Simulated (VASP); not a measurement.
# FrS (Pm-3m) in VASP: a series of runs

Runs on FrS. Level: PBEsol. Tasks: single point.

All numbers are computed with VASP 6.6.1; they aren't measurements. Logs are shortened: lines on timing, memory, paths and dates and some standing lists are left out, and cuts for length are marked.

**1. The cell of the first run**

Symmetry: Pm-3m, No. 221, cubic system. The conventional cell has a = 4.165 Å, b = 4.165 Å, c = 4.165 Å, α = 90.00°, β = 90.00°, γ = 90.00°. Fr (site symmetry m-3m) has 8 S at 3.61 Å and 6 Fr at 4.17 Å within 4.7 Å. S (site symmetry m-3m) has 8 Fr at 3.61 Å and 6 S at 4.17 Å within 4.7 Å.

**2. Single point, PBEsol (36.13 Å³/atom)**

The input, INCAR:

```
  PREC = Accurate
  ENCUT = 500
  EDIFF = 1E-6
  ISMEAR = 0
  SIGMA = 0.05
  LREAL = F
  LASPH = T
  NELM = 120
  ALGO = Normal
  ISIF = 2
  LWAVE = F
  LCHARG = T
  GGA = PS
  LELF = T
  LVHAR = T
  NBANDS = 14
  GGA_COMPAT = F
```

The input, KPOINTS:

```
regular mesh
0
Gamma
  4 4 4
```

The input, POSCAR:

```
FrS
1.0
    4.1651312529      0.0000000000      0.0000000000
    0.0000000000      4.1651312529      0.0000000000
    0.0000000000      0.0000000000      4.1651312529
Fr S
1 1
Direct
    0.0000000000      0.0000000000      0.0000000000
    0.5000000000      0.5000000000      0.5000000000
```

Potentials or basis: VASP PAW PBE potentials, release 64 (Fr_sv, S).

The run is started by

```bash
cat potpaw_PBE.64/Fr_sv/POTCAR potpaw_PBE.64/S/POTCAR > POTCAR
mpirun -np 1 vasp_std > vasp.out
```

OUTCAR:

```text
PREC = Accurate
   ENCUT = 500
   EDIFF = 1E-6
   ISMEAR = 0
   LREAL = F
   LASPH = T
   NELM = 120
   ISIF = 2
   GGA = PS

 ion  position               nearest neighbor table
   1  0.000  0.000  0.000-
   2  0.500  0.500  0.500-

  LATTYP: Found a simple cubic cell.
 ALAT       =     4.1651312529

  Lattice vectors:

 A1 = (   4.1651312529,   0.0000000000,   0.0000000000)
 A2 = (   0.0000000000,   4.1651312529,   0.0000000000)
 A3 = (   0.0000000000,   0.0000000000,   4.1651312529)

Analysis of symmetry for initial positions (statically):
=====================================================================
 Subroutine PRICEL returns:
 Original cell was already a primitive cell.

 Routine SETGRP: Setting up the symmetry group for a
 simple cubic supercell.

 Subroutine GETGRP returns: Found 48 space group operations
 (whereof 48 operations were pure point group operations)
 out of a pool of 48 trial point group operations.

The static configuration has the point symmetry O_h .

Analysis of symmetry for dynamics (positions and initial velocities):
=====================================================================
 Subroutine PRICEL returns:
 Original cell was already a primitive cell.

 Routine SETGRP: Setting up the symmetry group for a
 simple cubic supercell.

 Subroutine GETGRP returns: Found 48 space group operations
 (whereof 48 operations were pure point group operations)
 out of a pool of 48 trial point group operations.

The dynamic configuration has the point symmetry O_h .

 Subroutine INISYM returns: Found 48 space group operations
 (whereof 48 operations are pure point group operations),
 and found     1 'primitive' translations

----------------------------------------------------------------------------------------

                                     Primitive cell

  volume of cell :      72.2580

  direct lattice vectors                    reciprocal lattice vectors
     4.165131253  0.000000000  0.000000000     0.240088472  0.000000000  0.000000000
     0.000000000  4.165131253  0.000000000     0.000000000  0.240088472  0.000000000
     0.000000000  0.000000000  4.165131253     0.000000000  0.000000000  0.240088472

  length of vectors
     4.165131253  4.165131253  4.165131253     0.240088472  0.240088472  0.240088472

  position of ions in fractional coordinates (direct lattice)
     0.000000000  0.000000000  0.000000000
     0.500000000  0.500000000  0.500000000

  ion indices of the primitive-cell ions
   primitive index   ion index
                 1           1
                 2           2

----------------------------------------------------------------------------------------

 KPOINTS: regular mesh

Automatic generation of k-mesh.
 Grid dimensions read from file:
 generate k-points for:    4    4    4

 Generating k-lattice:

  Cartesian coordinates                     Fractional coordinates (reciprocal lattice)
     0.060022118  0.000000000  0.000000000     0.250000000  0.000000000  0.000000000
     0.000000000  0.060022118  0.000000000     0.000000000  0.250000000  0.000000000
     0.000000000  0.000000000  0.060022118     0.000000000  0.000000000  0.250000000

  Length of vectors
     0.060022118  0.060022118  0.060022118

  Shift w.r.t. Gamma in fractional coordinates (k-lattice)
     0.000000000  0.000000000  0.000000000

 Subroutine IBZKPT returns following result:
 ===========================================

 Found     10 irreducible k-points:

 Following reciprocal coordinates:
            Coordinates               Weight
  0.000000  0.000000  0.000000      1.000000
  0.250000  0.000000  0.000000      6.000000
  0.500000  0.000000  0.000000      3.000000
  0.250000  0.250000  0.000000     12.000000
  0.500000  0.250000  0.000000     12.000000
  0.500000  0.500000  0.000000      3.000000
  0.250000  0.250000  0.250000      8.000000
  0.500000  0.250000  0.250000     12.000000
  0.500000  0.500000  0.250000      6.000000
  0.500000  0.500000  0.500000      1.000000
[... 44 lines left out ...]
 cond. band min:       1.0929203776   @ k =   0.2500   0.2500   0.0000
 fundamental gap:      0.0568078653
 Fermi energy:         1.0618727555

 k-point     1 :       0.0000    0.0000    0.0000
  band No.  band energies     occupation
      1     -21.0339      2.00000
      2      -9.4110      2.00000
      3      -4.4857      2.00000
      4      -4.4857      2.00000
      5      -4.4857      2.00000
      6       1.3402      0.00000
      7       1.3402      0.00000
      8       1.3402      0.00000
      9       5.1257      0.00000
     10       5.2598      0.00000
     11       5.2598      0.00000
     12      10.5591      0.00000
     13      10.5591      0.00000
     14      10.5591      0.00000

 k-point     2 :       0.2500    0.0000    0.0000
  band No.  band energies     occupation
      1     -21.0011      2.00000
      2      -9.4660      2.00000
      3      -4.7781      2.00000
      4      -4.3754      2.00000
      5      -4.3754      2.00000
      6       0.2547      2.00000
      7       1.1347      0.03939
      8       1.1347      0.03939
      9       5.7096      0.00000
     10       6.6658      0.00000
     11       6.9845      0.00000
     12       9.8493      0.00000
     13      10.0972      0.00000
     14      10.0972      0.00000

 k-point     3 :       0.5000    0.0000    0.0000
  band No.  band energies     occupation
      1     -20.9678      2.00000
      2      -9.5342      2.00000
      3      -4.9837      2.00000
      4      -4.2569      2.00000
      5      -4.2569      2.00000
      6      -0.5182      2.00000
      7       0.9154      1.99997
      8       0.9154      1.99997
      9       6.5862      0.00000
     10       8.0535      0.00000
     11       8.1258      0.00000
     12       9.4891      0.00000
     13      10.4083      0.00000
     14      10.4083      0.00000
[... 86 lines left out ...]
 k-point     9 :       0.5000    0.5000    0.2500
  band No.  band energies     occupation
      1     -20.8789      2.00000
      2      -9.1341      2.00000
      3      -5.4041      2.00000
      4      -5.4041      2.00000
      5      -4.7100      2.00000
      6       0.2372      2.00000
      7       0.2372      2.00000
      8       0.3183      2.00000
      9       7.5463      0.00000
     10       7.8441      0.00000
     11       8.6274      0.00000
     12       8.6274      0.00000
     13      11.7699      0.00000
     14      11.7699      0.00000

 k-point    10 :       0.5000    0.5000    0.5000
  band No.  band energies     occupation
      1     -20.8500      2.00000
      2      -9.0569      2.00000
      3      -5.2065      2.00000
      4      -5.2065      2.00000
      5      -5.2065      2.00000
      6      -0.3161      2.00000
      7      -0.3161      2.00000
      8      -0.3161      2.00000
      9       9.6004      0.00000
     10       9.6004      0.00000
     11       9.6004      0.00000
     12      10.6365      0.00000
     13      10.6365      0.00000
     14      10.6365      0.00000

------------------------ aborting loop because EDIFF is reached ----------------------------------------

  FORCE on cell =-STRESS in cart. coord.  units (eV):
  Direction    XX          YY          ZZ          XY          YZ          ZX
  --------------------------------------------------------------------------------------
  -------------------------------------------------------------------------------------
  Total       -0.1847715     -0.1847715     -0.1847715      0.0000000      0.0000000     -0.0000000
  in kB       -4.0969383     -4.0969383     -4.0969383      0.0000000      0.0000000     -0.0000000
  external PRESSURE =      -4.0969383 kB  Pullay stress =       0.0000000 kB

 VOLUME and BASIS-vectors are now :
 -----------------------------------------------------------------------------
  energy-cutoff  :      500.00
  volume of cell :       72.26
      direct lattice vectors                 reciprocal lattice vectors
     4.165131253  0.000000000  0.000000000     0.240088472  0.000000000  0.000000000
     0.000000000  4.165131253  0.000000000     0.000000000  0.240088472  0.000000000
     0.000000000  0.000000000  4.165131253     0.000000000  0.000000000  0.240088472

 POSITION                                       TOTAL-FORCE (eV/Angst)
 -----------------------------------------------------------------------------------
      0.00000      0.00000      0.00000         0.000000      0.000000      0.000000
      2.08257      2.08257      2.08257         0.000000      0.000000      0.000000
 -----------------------------------------------------------------------------------
    total drift:                                0.000000     -0.000000     -0.000000

  FREE ENERGIE OF THE ION-ELECTRON SYSTEM (eV)
  ---------------------------------------------------
  free  energy   TOTEN  =        -5.8596118676 eV

  energy  without entropy=       -5.8482602663  energy(sigma->0) =       -5.85393607
```

It took 8.4 s on 1 thread of AMD EPYC 7R13 (Zen 3), shared host; peak memory 0.15 GiB.

What came out:

```
Free energy            : -5.8596 eV
Pressure               : -0.4 GPa
Band gap on the k mesh : zero (an odd number of electrons rules out a gap without spin polarisation)
```

Caveat: the k points lie up to 0.38 Å⁻¹ apart, too coarse for converged energies and pressures of a metal; the PAW data sets were made with another functional, which shifts forces and pressure a little; spin-orbit coupling is left out, which moves the levels of the heavy elements; an odd number of electrons without spin polarisation forces a metal; a magnetic or distorted state may lie lower.

**3. Single point, PBEsol (35.20 Å³/atom)**

This run uses another cell than the first one, of 35.20 Å³/atom.

The input, INCAR:

```
  ALGO = Normal
  EDIFF = 1E-6
  ENCUT = 500
  GGA = PS
  GGA_COMPAT = F
  ISIF = 2
  ISMEAR = 0
  LASPH = T
  LCHARG = T
  LELF = T
  LREAL = F
  LVHAR = T
  LWAVE = F
  NBANDS = 14
  NELM = 120
  PREC = Accurate
  SIGMA = 0.05
```

The input, KPOINTS:

```
k-points
0
Gamma
  4 4 4
```

The input, POSCAR:

```
FrS
1.0
    4.1291227364      0.0000000000      0.0000000000
    0.0000000000      4.1291227364      0.0000000000
    0.0000000000      0.0000000000      4.1291227364
Fr S
1 1
Direct
    0.0000000000      0.0000000000      0.0000000000
    0.5000000000      0.5000000000      0.5000000000
```

Potentials or basis: VASP PAW PBE potentials, release 64 (Fr_sv, S).

The run is started by

```bash
cat potpaw_PBE.64/Fr_sv/POTCAR potpaw_PBE.64/S/POTCAR > POTCAR
mpirun -np 1 vasp_std > vasp.out
```

It took 8.5 s on 1 thread of AMD EPYC 7R13 (Zen 3), shared host; peak memory 0.14 GiB.

It converged, with:

```yaml
Free_energy: -5.8621 eV
Pressure: -0.1 GPa
Band_gap_on_the_k_mesh: zero (an odd number of electrons rules out a gap without spin polarisation)
```

Levels at points of the mesh, in eV from the Fermi level:
| k point | band 6 | band 7 | band 8 | band 9 | band 10 | band 11 |
| --- | --- | --- | --- | --- | --- | --- |
| (0.00, 0.00, 0.00) | 0.30 | 0.30 | 0.30 | 4.15 | 4.15 | 4.18 |
| (0.50, 0.00, 0.00) | -1.64 | -0.17 | -0.17 | 5.51 | 6.96 | 7.20 |
| (0.50, 0.50, 0.00) | -0.23 | -0.23 | 0.10 | 4.53 | 5.18 | 7.01 |
| (0.50, 0.50, 0.50) | -1.45 | -1.45 | -1.45 | 8.68 | 8.68 | 8.68 |

Caveat: the k points lie up to 0.38 Å⁻¹ apart, too coarse for converged energies and pressures of a metal; the PAW data sets were made with another functional, which shifts forces and pressure a little; spin-orbit coupling is left out, which moves the levels of the heavy elements; an odd number of electrons without spin polarisation forces a metal; a magnetic or distorted state may lie lower.

**4. Single point, PBEsol (38.03 Å³/atom)**

This run uses another cell than the first one, of 38.03 Å³/atom.

The input, INCAR:

```
PREC = Accurate ; ENCUT = 500
EDIFF = 1E-6 ; ISMEAR = 0
SIGMA = 0.05 ; LREAL = False
LASPH = True ; NELM = 120
ALGO = Normal ; ISIF = 2
LWAVE = False ; LCHARG = True
GGA = PS ; LELF = True
LVHAR = True ; NBANDS = 14
GGA_COMPAT = False
```

The input, KPOINTS:

```
regular mesh
0
Gamma
  4 4 4
```

The input, POSCAR:

```
FrS
1.0
    4.2369579758      0.0000000000      0.0000000000
    0.0000000000      4.2369579758      0.0000000000
    0.0000000000      0.0000000000      4.2369579758
Fr S
1 1
Direct
    0.0000000000      0.0000000000      0.0000000000
    0.5000000000      0.5000000000      0.5000000000
```

The run is started by

```bash
cat potpaw_PBE.64/Fr_sv/POTCAR potpaw_PBE.64/S/POTCAR > POTCAR
mpirun -np 1 vasp_std > vasp.out
```

It took 9.8 s on 1 thread of AMD EPYC 7R13 (Zen 3), shared host; peak memory 0.15 GiB.

Results (log left out):

```yaml
Free_energy: -5.8424 eV
Pressure: -1.1 GPa
Band_gap_on_the_k_mesh: zero (an odd number of electrons rules out a gap without spin polarisation)
```

Levels at points of the mesh, in eV from the Fermi level:
```
           k point  band 6  band 7  band 8  band 9  band 10  band 11
(0.00, 0.00, 0.00)    0.23    0.23    0.23    3.83     4.27     4.27
(0.50, 0.00, 0.00)   -1.47   -0.12   -0.12    5.52     6.78     7.04
(0.50, 0.50, 0.00)   -0.28   -0.28    0.11    4.50     5.12     6.96
(0.50, 0.50, 0.50)   -1.25   -1.25   -1.25    8.26     8.26     8.26
```

Caveat: the k points lie up to 0.37 Å⁻¹ apart, too coarse for converged energies and pressures of a metal; the PAW data sets were made with another functional, which shifts forces and pressure a little; spin-orbit coupling is left out, which moves the levels of the heavy elements; an odd number of electrons without spin polarisation forces a metal; a magnetic or distorted state may lie lower.

**5. Single point, PBEsol (40.03 Å³/atom)**

This run uses another cell than the first one, of 40.03 Å³/atom.

The input, INCAR:

```
ALGO = Normal
EDIFF = 1E-6
ENCUT = 500
GGA = PS
GGA_COMPAT = False
ISIF = 2
ISMEAR = 0
LASPH = True
LCHARG = False
LREAL = False
LWAVE = False
NBANDS = 14
NELM = 120
PREC = Accurate
SIGMA = 0.05
```

The input, KPOINTS:

```
k-points
0
Gamma
  4 4 4
```

The input, POSCAR:

```
FrS
1.0
    4.3100233339      0.0000000000      0.0000000000
    0.0000000000      4.3100233339      0.0000000000
    0.0000000000      0.0000000000      4.3100233339
Fr S
1 1
Direct
    0.0000000000      0.0000000000      0.0000000000
    0.5000000000      0.5000000000      0.5000000000
```

The run is started by

```bash
cat potpaw_PBE.64/Fr_sv/POTCAR potpaw_PBE.64/S/POTCAR > POTCAR
mpirun -np 1 vasp_std > vasp.out
```

It took 8.9 s on 1 thread of AMD EPYC 7R13 (Zen 3), shared host; peak memory 0.15 GiB.

Results (log left out):

* Free energy: -5.8084 eV
* Pressure: -1.7 GPa
* Band gap on the k mesh: zero (an odd number of electrons rules out a gap without spin polarisation)

Levels at points of the mesh, in eV from the Fermi level:
| k point | band 6 | band 7 | band 8 | band 9 | band 10 | band 11 |
| --- | --- | --- | --- | --- | --- | --- |
| (0.00, 0.00, 0.00) | 0.19 | 0.19 | 0.19 | 3.61 | 4.32 | 4.32 |
| (0.50, 0.00, 0.00) | -1.38 | -0.10 | -0.10 | 5.49 | 6.50 | 7.07 |
| (0.50, 0.50, 0.00) | -0.31 | -0.31 | 0.11 | 4.46 | 5.06 | 6.90 |
| (0.50, 0.50, 0.50) | -1.14 | -1.14 | -1.14 | 7.99 | 7.99 | 7.99 |

Caveat: the k points lie up to 0.36 Å⁻¹ apart, too coarse for converged energies and pressures of a metal; the PAW data sets were made with another functional, which shifts forces and pressure a little; spin-orbit coupling is left out, which moves the levels of the heavy elements; an odd number of electrons without spin polarisation forces a metal; a magnetic or distorted state may lie lower.

**6. Single point, PBEsol (42.14 Å³/atom)**

This run uses another cell than the first one, of 42.14 Å³/atom.

The input, INCAR:

```
PREC     = Accurate       # precision mode
ENCUT    = 500            # plane-wave cutoff, eV
EDIFF    = 1E-6           # SCF threshold, eV
ISMEAR   = 0              # smearing method
SIGMA    = 0.05           # smearing width, eV
LREAL    = False          # projectors in reciprocal space
LASPH    = True           # aspherical terms in the spheres
NELM     = 120            # most SCF steps
ALGO     = Normal         # electronic algorithm
ISIF     = 2              # what is computed and relaxed
LWAVE    = False          # write WAVECAR
LCHARG   = False          # write CHGCAR
GGA      = PS             # functional
NBANDS   = 14             # bands
GGA_COMPAT= False
```

The input, KPOINTS:

```
Automatic mesh
0
Gamma
  4 4 4
```

The input, POSCAR:

```
FrS
1.0
    4.3843486872      0.0000000000      0.0000000000
    0.0000000000      4.3843486872      0.0000000000
    0.0000000000      0.0000000000      4.3843486872
Fr S
1 1
Direct
    0.0000000000      0.0000000000      0.0000000000
    0.5000000000      0.5000000000      0.5000000000
```

Potentials or basis: VASP PAW PBE potentials, release 64 (Fr_sv, S).

The run is started by

```bash
cat potpaw_PBE.64/Fr_sv/POTCAR potpaw_PBE.64/S/POTCAR > POTCAR
mpirun -np 1 vasp_std > vasp.out
```

Run time: 8.9 s. Hardware: 1 thread of AMD EPYC 7R13 (Zen 3), shared host; peak memory 0.15 GiB.

Results (log left out):

- Free energy: -5.7594 eV
- Pressure: -2.1 GPa
- Band gap on the k mesh: zero (an odd number of electrons rules out a gap without spin polarisation)

Levels at points of the mesh, in eV from the Fermi level:
| k point | band 5 | band 6 | band 7 | band 8 | band 9 | band 10 |
| --- | --- | --- | --- | --- | --- | --- |
| (0.00, 0.00, 0.00) | -5.80 | 0.16 | 0.16 | 0.16 | 3.41 | 4.36 |
| (0.50, 0.00, 0.00) | -5.67 | -1.28 | -0.09 | -0.09 | 5.46 | 6.23 |
| (0.50, 0.50, 0.00) | -5.58 | -0.33 | -0.33 | 0.10 | 4.41 | 5.00 |
| (0.50, 0.50, 0.50) | -6.31 | -1.04 | -1.04 | -1.04 | 7.73 | 7.73 |

Caveat: the PAW data sets were made with another functional, which shifts forces and pressure a little; spin-orbit coupling is left out, which moves the levels of the heavy elements; an odd number of electrons without spin polarisation forces a metal; a magnetic or distorted state may lie lower.

**7. Summary**

| cell | gap on the mesh (eV) | pressure (GPa) |
| --- | --- | --- |
| a = 4.165 Å, 2 atoms | none | -0.4 |
| a = 4.129 Å, 2 atoms | none | -0.1 |
| a = 4.237 Å, 2 atoms | none | -1.1 |
| a = 4.310 Å, 2 atoms | none | -1.7 |
| a = 4.384 Å, 2 atoms | none | -2.1 |

Alike in all rows: task single point; level PBEsol; potentials or basis VASP PAW PBE potentials, release 64 (Fr_sv, S); no spin polarisation; k mesh 4 × 4 × 4; cutoff (eV) 500; smearing gaussian 0.05 eV.

Caveats: some runs use coarse meshes; the PAW data sets were made with another functional, which shifts forces and pressure a little; spin-orbit coupling is left out, which moves the levels of the heavy elements; an odd number of electrons without spin polarisation forces a metal; a magnetic or distorted state may lie lower.

Total energies depend on the potentials used, so only differences within one code and one set of settings carry meaning.

The gap in the log of VASP goes by the Fermi energy; the results here count the filled bands.